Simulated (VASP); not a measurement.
# TiO2 in VASP: a series of runs

Aim: see how the results for TiO2 move with the level of theory and the settings. Levels: PBE, RPBE. Tasks: single point.

Program: VASP 6.6.1. These are calculated values, not measurements. Logs are shortened: lines on timing, memory, paths and dates and some standing lists are left out, and cuts for length are marked.

## (1) The cell of the first run

The typed cell holds 6 atoms: a = 5.458 Å, b = 5.458 Å, c = 5.458 Å, α = 139.43°, β = 139.43°, γ = 58.71°.

## (2) Single point, PBE

File INCAR:

```
ALGO = Normal ; EDIFF = 1E-6
ENCUT = 520 ; GGA = PE
ISIF = 2 ; ISMEAR = 0
LASPH = True ; LCHARG = False
LREAL = False ; LWAVE = False
NBANDS = 33 ; NELM = 80
PREC = Accurate ; SIGMA = 0.1
```

File KPOINTS:

```
k-points
0
Gamma
  6 6 7
```

File POSCAR:

```
TiO2
1.0
   -1.8921000000      1.8921000000      4.7573000000
    1.8921000000     -1.8921000000      4.7573000000
    1.8921000000      1.8921000000     -4.7573000000
Ti O
2 4
Direct
    0.7492480000      0.2497380000      0.4942780000
    0.0029960000     -0.0032250000      0.0002190000
    0.7826300000      0.7950910000     -0.0026270000
    0.5414520000      0.0397660000      0.5011680000
    0.9502900000      0.4498680000      0.4760920000
    0.2155060000      0.2096870000      0.0055930000
```

Potentials or basis: VASP PAW PBE potentials, release 64 (Ti_sv, O).

Command:

```console
$ cat potpaw_PBE.64/Ti_sv/POTCAR potpaw_PBE.64/O/POTCAR > POTCAR
$ mpirun -np 1 vasp_std > vasp.out
```

OUTCAR:

```text
EDIFF = 1E-6
   ENCUT = 520
   GGA = PE
   ISIF = 2
   ISMEAR = 0
   LASPH = True
   LREAL = False
   NELM = 80
   PREC = Accurate

 ion  position               nearest neighbor table
   1  0.749  0.250  0.494-   3 1.90   6 1.90   3 1.95   6 1.97   5 2.00   4 2.02
   2  0.003  0.997  0.000-   5 1.89   4 1.92   4 1.94   5 1.96   3 1.99   6 2.00
   3  0.783  0.795  0.997-   1 1.90   1 1.95   2 1.99
   4  0.541  0.040  0.501-   2 1.92   2 1.94   1 2.02
   5  0.950  0.450  0.476-   2 1.89   2 1.96   1 2.00
   6  0.216  0.210  0.006-   1 1.90   1 1.97   2 2.00

  LATTYP: Found a body centered tetragonal cell.
 ALAT       =     3.7842000000
 C/A-ratio  =     2.5142962846

  Lattice vectors:

 A1 = (  -1.8921000000,   1.8921000000,   4.7573000000)
 A2 = (   1.8921000000,  -1.8921000000,   4.7573000000)
 A3 = (   1.8921000000,   1.8921000000,  -4.7573000000)

Analysis of symmetry for initial positions (statically):
=====================================================================
 Subroutine PRICEL returns:
 Original cell was already a primitive cell.

 Routine SETGRP: Setting up the symmetry group for a
 body centered tetragonal supercell.

 Subroutine GETGRP returns: Found  1 space group operations
 (whereof  1 operations were pure point group operations)
 out of a pool of 16 trial point group operations.

The static configuration has the point symmetry C_1 .

Analysis of symmetry for dynamics (positions and initial velocities):
=====================================================================
 Subroutine PRICEL returns:
 Original cell was already a primitive cell.

 Routine SETGRP: Setting up the symmetry group for a
 body centered tetragonal supercell.

 Subroutine GETGRP returns: Found  1 space group operations
 (whereof  1 operations were pure point group operations)
 out of a pool of 16 trial point group operations.

The dynamic configuration has the point symmetry C_1 .

 Subroutine INISYM returns: Found  1 space group operations
 (whereof  1 operations are pure point group operations),
 and found     1 'primitive' translations

----------------------------------------------------------------------------------------

[... 121 lines left out ...]
   NELM   =     80;   NELMIN=  2; NELMDL= -5     # of ELM steps
   EDIFF  = 0.1E-05   stopping-criterion for ELM
   LREAL  =      F    real-space projection
   EDIFFG = 0.1E-04   stopping-criterion for IOM
   NSW    =      0    number of steps for IOM
   IBRION =     -1    ionic relax: 0-MD 1-quasi-New 2-CG
   NFREE  =      0    steps in history (QN), initial steepest desc. (CG)
   ISIF   =      2    stress and relaxation
   ISYM   =      2    0-nonsym 1-usesym 2-fastsym
   POTIM  = 0.5000    time-step for ionic-motion
   TEBEG  =    0.0;   TEEND  =   0.0 temperature during run
   PSTRESS=    0.0 pullay stress
   NELECT =      48.0000    total number of electrons
   NUPDOWN=      -1.0000    fix difference up-down
   EMIN   =  10.00;   EMAX   =-10.00  energy-range for DOS
   EFERMI =   0.00;   METHOD = LEGACY
   ISMEAR =     0;   SIGMA  =   0.10  broadening in eV -4-tet -1-fermi 0-gaus
   EFERMI_NEDOS =   21; number of points for ismear=-14 and -15
   IALGO  =     38    algorithm
   IMIX   =      4    mixing-type and parameters
     AMIX     =   0.40;   BMIX     =  1.00
     AMIX_MAG =   1.60;   BMIX_MAG =  1.00
  volume/ion in A,a.u.               =      11.35        76.62
  Fermi-wavevector in a.u.,A,eV,Ry     =   1.456752  2.752862 28.873289  2.122127
  Thomas-Fermi vector in A             =   2.573634
   LORBIT       =      0    0 simple, 1 ext, 2 COOP (PROOUT), +10 PAW based schemes
   GGA     = PE    functional components
   LHFCALC =     F    Hartree Fock is set to
   AEXX    =    0.0000 exact exchange contribution
   IVDW    =     0    specifies the selected vdW correction
   LEPSILON=     F    determine dielectric tensor
   LRPA    =     F    only Hartree local field effects (RPA)
 non-spin polarized calculation
 Gauss-broadening in eV      SIGMA  =   0.10
  energy-cutoff  :      520.00
  volume of cell :       68.13
 maximum number of plane-waves:      1850
 NGX is ok and might be reduce to    42

 number of electron      48.0000002 magnetization

 Free energy of the ion-electron system (eV)
  ---------------------------------------------------
  ext. energy  EPLUGINS =         0.00000000
  ---------------------------------------------------
  free energy    TOTEN  =       -53.77900662 eV

  energy without entropy =      -53.77900662  energy(sigma->0) =      -53.77900662

 E-fermi :   3.8819     XC(G=0): -10.7482

 val. band max:        3.4737362594   @ k =   0.0000   0.0000   0.4286
 cond. band min:       5.4939735389   @ k =   0.0000   0.0000   0.0000
 fundamental gap:      2.0202372795
 Fermi energy:         3.8819012065

 k-point     1 :       0.0000    0.0000    0.0000
  band No.  band energies     occupation
      1     -53.0170      2.00000
      2     -52.9429      2.00000
      3     -29.4652      2.00000
      4     -29.2553      2.00000
      5     -29.2294      2.00000
      6     -29.1657      2.00000
[... 853 lines left out ...]
     32       9.7040      0.00000
     33      10.0010      0.00000

 [... further k-points ...]

------------------------ aborting loop because EDIFF is reached ----------------------------------------

  FORCE on cell =-STRESS in cart. coord.  units (eV):
  Direction    XX          YY          ZZ          XY          YZ          ZX
  --------------------------------------------------------------------------------------
  -------------------------------------------------------------------------------------
  Total        3.1217913      1.8563153      1.3805943     -0.0111600     -0.0536647      0.4847891
  in kB       73.4185408     43.6569738     32.4689293     -0.2624617     -1.2620912     11.4013089
  external PRESSURE =      49.8481480 kB  Pullay stress =       0.0000000 kB

 VOLUME and BASIS-vectors are now :
 -----------------------------------------------------------------------------
  energy-cutoff  :      520.00
  volume of cell :       68.13
      direct lattice vectors                 reciprocal lattice vectors
    -1.892100000  1.892100000  4.757300000     0.000000000  0.264256646  0.105101633
     1.892100000 -1.892100000  4.757300000     0.264256646  0.000000000  0.105101633
     1.892100000  1.892100000 -4.757300000     0.264256646  0.264256646  0.000000000

 POSITION                                       TOTAL-FORCE (eV/Angst)
 -----------------------------------------------------------------------------------
     -0.00990      1.88035      2.40105         0.070827      0.073332     -0.333142
      1.88074     -1.87991      4.75517        -0.098234     -0.015567      0.265368
      1.91071      1.86355      2.76089        -0.641839      0.241216      0.196114
     -0.00098      1.89750      0.38082        -0.155417     -0.082978      0.228891
     -0.04603      1.84766      4.39606         0.792718      0.211597     -0.330999
     -0.00043      0.02159      1.99616         0.031946     -0.427600     -0.026232
 -----------------------------------------------------------------------------------
    total drift:                               -0.000090      0.000306     -0.000359

  FREE ENERGIE OF THE ION-ELECTRON SYSTEM (eV)
  ---------------------------------------------------
  free  energy   TOTEN  =       -53.7790066225 eV

  energy  without entropy=      -53.7790066225  energy(sigma->0) =      -53.77900662
```

OSZICAR:

```text
N       E                     dE             d eps       ncg     rms          rms(c)
DAV:   1     0.662417387815E+03    0.66242E+03   -0.24215E+04  8448   0.170E+03
DAV:   2     0.285144203803E+02   -0.63390E+03   -0.58671E+03  9382   0.507E+02
DAV:   3    -0.658627266284E+02   -0.94377E+02   -0.92622E+02 11403   0.190E+02
DAV:   4    -0.707711440496E+02   -0.49084E+01   -0.48977E+01 12705   0.418E+01
DAV:   5    -0.709566695508E+02   -0.18553E+00   -0.18550E+00 10979   0.632E+00    0.321E+01
DAV:   6    -0.539500313030E+02    0.17007E+02   -0.77868E+01 11996   0.888E+01    0.111E+01
DAV:   7    -0.540001494132E+02   -0.50118E-01   -0.14714E+01 11364   0.326E+01    0.947E+00
DAV:   8    -0.538370505649E+02    0.16310E+00   -0.54843E-01 11066   0.646E+00    0.651E+00
DAV:   9    -0.538427582856E+02   -0.57077E-02   -0.80824E-01 11749   0.102E+01    0.244E+00
DAV:  10    -0.537916947240E+02    0.51064E-01   -0.38800E-01 11571   0.632E+00    0.986E-01
DAV:  11    -0.537795723254E+02    0.12122E-01   -0.41394E-02 11109   0.143E+00    0.434E-01
DAV:  12    -0.537791445303E+02    0.42780E-03   -0.58028E-03  9437   0.788E-01    0.983E-02
DAV:  13    -0.537790287625E+02    0.11577E-03   -0.58935E-04 12086   0.223E-01    0.343E-02
DAV:  14    -0.537790034952E+02    0.25267E-04   -0.97381E-05 10898   0.102E-01    0.138E-02
DAV:  15    -0.537790057065E+02   -0.22113E-05   -0.20213E-05 12893   0.492E-02    0.650E-03
DAV:  16    -0.537790066225E+02   -0.91600E-06   -0.59689E-06  9618   0.177E-02
   1 F= -.53779007E+02 E0= -.53779007E+02  d E =-.285960E-10
```

Wall time 4.2 min (1 thread of Intel Xeon 6975P-C (Granite Rapids), shared host); peak memory 0.4 GiB.

What came out:

```
Free energy            : -53.7790 eV
Pressure               : 5.0 GPa
Largest force          : 0.885 eV/Å
Band gap on the k mesh : 2.02 eV (least direct gap 2.48 eV)
```

Forces in eV/Å, atoms in the order of the input:
```
Ti   0.071  0.073 -0.333
Ti  -0.098 -0.016  0.265
O   -0.642  0.241  0.196
O   -0.155 -0.083  0.229
O    0.793  0.212 -0.331
O    0.032 -0.428 -0.026
```

Stress tensor (GPa, compression positive):
```
 7.34 -0.03  1.14
-0.03  4.37 -0.13
 1.14 -0.13  3.25
```

Caveat: the cell stands under pressure.

(Continued in part 2 of 2.)
